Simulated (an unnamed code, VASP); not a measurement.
**La in VASP and in the unnamed code**

Contents of POSCAR:

```
La
1.0
   -2.1543642268      2.1543642268      2.1543642268
    2.1543642268     -2.1543642268      2.1543642268
    2.1543642268      2.1543642268     -2.1543642268
La
1
Direct
    0.0000000000      0.0000000000      0.0000000000
```

File INCAR.step1:

```
SYSTEM = La
ALGO = Normal
EDIFF = 1E-4
ENCUT = 520
GGA = PE
ISMEAR = -1
LASPH = .TRUE.
LCHARG = .FALSE.
LREAL = .FALSE.
LWAVE = .TRUE.
NBANDS = 12
NELM = 100
PREC = Accurate
SIGMA = 0.1
```

File INCAR.step2:

```
SYSTEM = La
ALGO = Normal
EDIFF = 1E-6
ENCUT = 520
ISIF = 2
ISMEAR = -1
ISTART = 1
LASPH = .TRUE.
LCHARG = .FALSE.
LMIXTAU = .TRUE.
LREAL = .FALSE.
LWAVE = .FALSE.
METAGGA = R2SCAN
NBANDS = 12
NELM = 100
PREC = Accurate
SIGMA = 0.1
```

KPOINTS

```
k-points
0
G
  12 12 12
  0 0 0
```

Input for the unnamed code:

```yaml
crystal:
  lattice:
    - [-2.1543642268, 2.1543642268, 2.1543642268]
    - [2.1543642268, -2.1543642268, 2.1543642268]
    - [2.1543642268, 2.1543642268, -2.1543642268]
  atoms:
    - { symbol: La, position: [0.0, 0.0, 0.0] }
hamiltonian:
  xc: r2scan
  pseudopotentials:
    kind: paw
    paw:
      La: "pseudopotentials/La.paw"
basis:
  ecutwfc: 500
  fft_grid_basis: typed
kpoints:
  mp_grid: { grid: [12, 12, 12], shift: [0, 0, 0] }
magnetization:
  spin_polarized: false
scf:
  occupations: { method: fermi_dirac, width: 0.1 }
  lower_state_search: "off"
output:
  stress: true
  write_density: true
  write_potential: true
  elf: true
  volumetric_format: npy
```

Alike in both runs: task single point; functional r2SCAN; k mesh 12 × 12 × 12; occupations fermi-dirac, width 0.1 eV; no spin polarisation.

```csv
,VASP,unnamed code
version,VASP 6.6.1,unnamed code
potentials or method,"VASP PAW PBE potentials, release 64 (La)","plane waves (500 eV) with PAW, scalar-relativistic"
plane-wave cutoff (eV),520,500
valence electrons in the cell,11,11
```

VASP gave:

- pressure (GPa): -0.9

Question: What did the unnamed code give for the same quantities?

Answer: Pressure (GPa): -1.0.

VASP's potentials were made for PBE, not for r2SCAN.

Spin-orbit coupling is off throughout.

Time and hardware:

|  | VASP | unnamed code |
| --- | --- | --- |
| wall time | not given | 8.9 s |
| run on | 1 core | 1 thread |
| processor | Intel Xeon Platinum 8488C (Sapphire Rapids) | Intel Xeon Platinum 8259CL (Skylake/Cascade Lake) |
| launch command | `mpirun -np 1 vasp_std > vasp.out` | `dft run input.yaml --threads 1 --pin off --max-ram 3584MiB --backend cpu --events-out ev --progress --plain --runs-dir out` |

Each time is that of a single run on a host shared with other jobs, which can slow it. A run may also have computed things that aren't shown. The unnamed code was a development build.
